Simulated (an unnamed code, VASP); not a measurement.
SnTe in VASP and in the unnamed code

Contents of POSCAR:

```
SnTe
1.0
    0.0000000000      2.8916353749      2.8916353749
    2.8916353749      0.0000000000      2.8916353749
    2.8916353749      2.8916353749      0.0000000000
Sn Te
1 1
Direct
    0.0000000000      0.0000000000      0.0000000000
    0.5000000000      0.5000000000      0.5000000000
```

The input INCAR.step1:

```
SYSTEM = SnTe
PREC     = Accurate       ! precision mode
ENCUT    = 600            ! plane-wave cutoff, eV
ISMEAR   = -1             ! smearing method
SIGMA    = 0.08           ! smearing width, eV
LREAL    = .FALSE.        ! projectors in reciprocal space
LASPH    = .TRUE.         ! aspherical terms in the spheres
NELM     = 80             ! most SCF steps
GGA      = PE             ! functional
ALGO     = Normal         ! electronic algorithm
EDIFF    = 1E-4           ! SCF threshold, eV
LWAVE    = .TRUE.         ! write WAVECAR
LCHARG   = .FALSE.        ! write CHGCAR
```

File INCAR.step2:

```
SYSTEM = SnTe
PREC     = Accurate       ! precision mode
ENCUT    = 600            ! plane-wave cutoff, eV
EDIFF    = 1E-6           ! SCF threshold, eV
ISMEAR   = -1             ! smearing method
SIGMA    = 0.08           ! smearing width, eV
LREAL    = .FALSE.        ! projectors in reciprocal space
LASPH    = .TRUE.         ! aspherical terms in the spheres
NELM     = 80             ! most SCF steps
ALGO     = Normal         ! electronic algorithm
ISIF     = 3              ! what is computed and relaxed
LWAVE    = .FALSE.        ! write WAVECAR
LCHARG   = .FALSE.        ! write CHGCAR
METAGGA  = R2SCAN         ! meta-GGA
LMIXTAU  = .TRUE.       
IBRION   = 2              ! ionic algorithm
NSW      = 60             ! ionic steps
EDIFFG   = -0.005         ! ionic threshold
ISTART   = 1
```

KPOINTS

```
Automatic mesh
0
G
  13 13 13
  0 0 0
```

Input for the unnamed code:

```yaml
crystal:
  lattice:
    - [0.0, 2.8916353749, 2.8916353749]
    - [2.8916353749, 0.0, 2.8916353749]
    - [2.8916353749, 2.8916353749, 0.0]
  atoms:
    - { symbol: Sn, position: [0.0, 0.0, 0.0] }
    - { symbol: Te, position: [0.5, 0.5, 0.5] }
kpoints:
  mp_grid: { grid: [13, 13, 13] }
scf:
  occupations: { method: fermi_dirac, width: 0.08 }
hamiltonian:
  xc: r2scan
  pseudopotentials: { kind: paw }
output:
  forces: true
  stress: true
  write_density: true
  write_potential: true
  elf: true
  volumetric_format: npy
relax:
  f_tol: 0.005
  max_steps: 40
  cell: {}
```

Alike in both runs: task relaxation of cell and atoms; functional r2SCAN; k mesh 13 × 13 × 13; occupations fermi-dirac, width 0.08 eV; no spin polarisation.

|  | VASP | unnamed code |
| --- | --- | --- |
| version | VASP 6.6.1 | unnamed code |
| potentials or method | VASP PAW PBE potentials, release 64 (Sn_d, Te) | PAW with the unnamed code's default frozen-core files, scalar-relativistic |
| plane-wave cutoff (eV) | 600 | 500 |
| valence electrons in the cell | 20 | 30 |

```tsv
	VASP	unnamed code	unnamed code less VASP
relaxed volume (Å³/atom)	32.30	32.28	-0.015
relaxed length of the cell vector where the two differ most in proportion (Å)	4.504	4.503	-0.0007
```

VASP's potentials were made for PBE, not for r2SCAN. VASP's potentials hold 20 valence electrons a cell and the unnamed code's 30, so a difference there can come from the potentials and not from the codes.

Spin-orbit coupling is off throughout. Noted on VASP's run: the volume moved by over 15 %.

Run times:

- unnamed code: 53 s of wall time on 1 thread of an Intel Xeon Platinum 8488C (Sapphire Rapids), started by `dft run input.yaml --threads 1 --pin off --max-ram 2048MiB --backend cpu --events-out ev --progress --plain --runs-dir out`.

Each time is that of a single run on a shared host, so it is rough. The unnamed code's time covers its whole relaxation, of 6 steps. The unnamed code was a development build. These times show the scale of the cost.
